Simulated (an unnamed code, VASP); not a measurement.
# Two plane-wave programs on ZrH4

```
Zr H
1.0
     3.02174    0.00000    0.00155
     0.00000    5.76599    0.00000
    -0.13287    0.00000    5.42853
Zr H
2 8
Direct
  0.50000 0.00000 0.50000
  0.00000 0.50000 0.50000
  0.50871 0.68623 0.69920
  0.01176 0.07534 0.76879
  0.98824 0.92466 0.23121
  0.49129 0.31377 0.30080
  0.01176 0.92466 0.76879
  0.50871 0.31377 0.69920
  0.98824 0.07534 0.23121
  0.49129 0.68623 0.30080
```

Change from the starting cell: the structure that the rattled cell fell into.

Alike in both runs: functional PBE; k mesh 12 × 8 × 8; occupations gaussian, width 0.1 eV; no spin polarisation.

The unnamed code relaxed the structure, and its values are those at the end. VASP's run is a single point on that final structure, the one shown.

|  | VASP | unnamed code |
| --- | --- | --- |
| version | VASP 6.6.1 | unnamed code |
| potentials or method | VASP PAW PBE potentials, release 64 (Zr_sv, H) | scalar-relativistic, plane waves, PAW |
| plane-wave cutoff (eV) | 520 | 420 |
| valence electrons in the cell | 32 | 32 |

VASP gave:

| Quantity | Value |
| --- | --- |
| gap on the k mesh at the Fermi level (eV) | none |
| pressure (GPa) | -0.1 |

Estimate the unnamed code's values.

gap on the k mesh at the Fermi level (eV): none; pressure (GPa): 0.0.

A gap of «none» marks a metal or a gap that the smearing closes.

Cost of the runs:

|  | unnamed code | VASP |
| --- | --- | --- |
| wall time | 6.2 min | not given |
| run on | 1 thread | 1 core |
| processor | Arm Neoverse N1 | Intel Xeon Platinum 8488C (Sapphire Rapids) |
| launch command | `dft run input.yaml --threads 1 --pin off --max-ram 2560MiB --backend cpu --events-out ev --progress --plain --runs-dir out` | `mpirun -np 1 vasp_std > vasp.out` |

Each time is that of a single run on a shared host, so it is rough. The unnamed code's time covers its whole relaxation, of 6 steps. The unnamed code was a development build. These times show the scale of the cost.
